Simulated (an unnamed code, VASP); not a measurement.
Au in VASP and in the unnamed code

Contents of INCAR:

```
ALGO = Normal
EDIFF = 1E-7
EDIFFG = -0.05
ENCUT = 600
GGA = PS
IBRION = 2
ISIF = 3
ISMEAR = 0
LASPH = T
LCHARG = F
LREAL = F
LWAVE = F
NELM = 100
NSW = 80
PREC = Accurate
SIGMA = 0.1
```

Contents of KPOINTS:

```
k-points
0
Gamma
  12 12 4
```

Contents of POSCAR:

```
Au
1.0
    2.7449093946      0.0000000000      0.0000000000
   -1.3724546973      2.3771612668      0.0000000000
    0.0000000000      0.0000000000      4.4910879075
Au
2
Direct
    0.3333333333      0.6666666667      0.2500000000
    0.6666666667      0.3333333333      0.7500000000
```

Input for the unnamed code:

```yaml
crystal:
  lattice:
    - [2.7449093946, 0.0, 0.0]
    - [-1.3724546973, 2.3771612668, 0.0]
    - [0.0, 0.0, 4.4910879075]
  atoms:
    - { symbol: Au, position: [0.3333333333, 0.6666666667, 0.25] }
    - { symbol: Au, position: [0.6666666667, 0.3333333333, 0.75] }
basis:
  ecutwfc: 420
kpoints:
  mp_grid: { grid: [12, 12, 4] }
hamiltonian:
  xc: pbesol
scf:
  occupations: { method: gaussian, width: 0.1 }
output:
  forces: true
  stress: true
  eigenvalues: true
relax:
  adjacent_minimum: "off"
  f_tol: 0.05
  max_steps: 60
  cell: { stress_tol: 0.5 }
```

Alike in both runs: task relaxation of cell and atoms; functional PBEsol; k mesh 12 × 12 × 4; occupations gaussian, width 0.1 eV; no spin polarisation.

|  | VASP | unnamed code |
| --- | --- | --- |
| version | VASP 6.6.1 | unnamed code |
| potentials or method | VASP PAW PBE potentials, release 64 (Au), cutoff 600 eV | scalar-relativistic, plane waves, PAW |
| valence electrons in the cell | 22 | 38 |

```tsv
	VASP	unnamed code	unnamed code less VASP
gap on the k mesh at the Fermi level, each at its own relaxed structure (eV)	none	none	-
relaxed volume (Å³/atom)	17.00	17.03	+0.033
relaxed cell length with the largest relative difference (Å)	2.869	2.874	+0.0048
```

VASP's potentials were made for PBE, not for PBEsol. A gap of «none» marks a metal or a gap that the smearing closes. VASP's potentials hold 22 valence electrons a cell and the unnamed code's 38, so a difference there can come from the potentials and not from the codes.

Neither program's run includes spin-orbit coupling. Noted on VASP's run: the volume moved by over 15 %.

Cost of the runs:

|  | VASP | unnamed code |
| --- | --- | --- |
| wall time | not given | 6.2 s |
| run on | 1 core | 1 thread |
| processor | Intel Xeon Platinum 8488C (Sapphire Rapids) | Intel Xeon Platinum 8488C (Sapphire Rapids) |
| launch command | `mpirun -np 1 vasp_std > vasp.out` | `dft run input.yaml --threads 1 --pin off --max-ram 2560MiB --backend cpu --events-out ev --progress --plain --runs-dir out` |

Each run was timed once on a host shared with other jobs, which can slow it. The unnamed code's time covers its whole relaxation, of 5 steps. The unnamed code was a development build.
